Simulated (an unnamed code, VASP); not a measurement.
**Two plane-wave programs on WSe2**

Contents of INCAR:

```
PREC = Accurate
ENCUT = 400
EDIFF = 1E-6
ISMEAR = 0
SIGMA = 0.04
LREAL = F
LASPH = T
NELM = 120
ALGO = Normal
ISIF = 2
LWAVE = F
LCHARG = F
LDIPOL = T
IDIPOL = 3
DIPOL = 0.5 0.5 0.367
NBANDS = 20
GGA_COMPAT = F
NELMDL = -8
```

File KPOINTS:

```
Automatic mesh
0
Gamma
  12 12 1
```

Contents of POSCAR:

```
WSe2
1.0
    3.3029713249      0.0000000000      0.0000000000
   -1.6514856624      2.8604570753      0.0000000000
    0.0000000000      0.0000000000     24.8400000000
Se W
2 1
Direct
    0.6666666667      0.3333333333      0.3011193742
    0.6666666667      0.3333333333      0.4335210522
    0.3333333333      0.6666666667      0.3673078923
```

Input for the unnamed code:

```yaml
crystal:
  lattice:
    - [3.3029713249, 0.0, 0.0]
    - [-1.6514856624, 2.8604570753, 0.0]
    - [0.0, 0.0, 24.84]
  atoms:
    - { symbol: Se, position: [0.6666666667, 0.3333333333, 0.3011193742] }
    - { symbol: W, position: [0.3333333333, 0.6666666667, 0.3673078923] }
    - { symbol: Se, position: [0.6666666667, 0.3333333333, 0.4335210522] }
basis:
  ecutwfc: 420
kpoints:
  mp_grid: { grid: [12, 12, 1] }
hamiltonian:
  xc: lda
  pseudopotentials: { kind: paw, paw: { folder: soft_1 } }
scf:
  occupations: { method: gaussian, width: 0.04 }
  n_extra_bands: 7
  max_iter: 160
output:
  forces: true
  eigenvalues: true
  write_density: true
  write_potential: true
  elf: true
  volumetric_format: npy
efield:
  axis: 3
  dipole_correction: true
```

Alike in both runs: task single point; functional LDA; k mesh 12 × 12 × 1; occupations gaussian, width 0.04 eV; no spin polarisation.

|  | VASP | unnamed code |
| --- | --- | --- |
| version | VASP 6.6.1 | unnamed code |
| potentials or method | VASP PAW LDA potentials, release 64 (Se, W_sv), cutoff 400 eV | scalar-relativistic, plane waves, PAW |
| valence electrons in the cell | 26 | 46 |

VASP gave:

| Property | Result |
| --- | --- |
| gap on the k mesh at the Fermi level (eV) | 1.52 |
| least direct gap on the mesh (eV) | 1.52 |
| rms of the force components (eV/Å) | 0.042 |

Question: Estimate the unnamed code's values.

Answer: gap on the k mesh at the Fermi level (eV): 1.52; least direct gap on the mesh (eV): 1.52; rms of the force components (eV/Å): 0.007.

LDA's correlation is that of Perdew and Zunger in VASP and of Perdew and Wang (1992) in the unnamed code. VASP's potentials hold 26 valence electrons a cell and the unnamed code's 46, so a difference there can come from the potentials and not from the codes. The unnamed code's warnings: xc potential rough in thin density.

Spin-orbit coupling is off throughout.

Cost of the runs:

- unnamed code: 6.1 s of wall time on 2 threads of an Intel Xeon Platinum 8375C (Ice Lake), started by `dft run input.yaml --threads 2 --pin off --max-ram 5120MiB --backend cpu --events-out ev --progress --plain --runs-dir out`.

Each run was timed once on a host shared with other jobs, which can slow it. A time includes anything else that the run computed. The unnamed code was a development build.
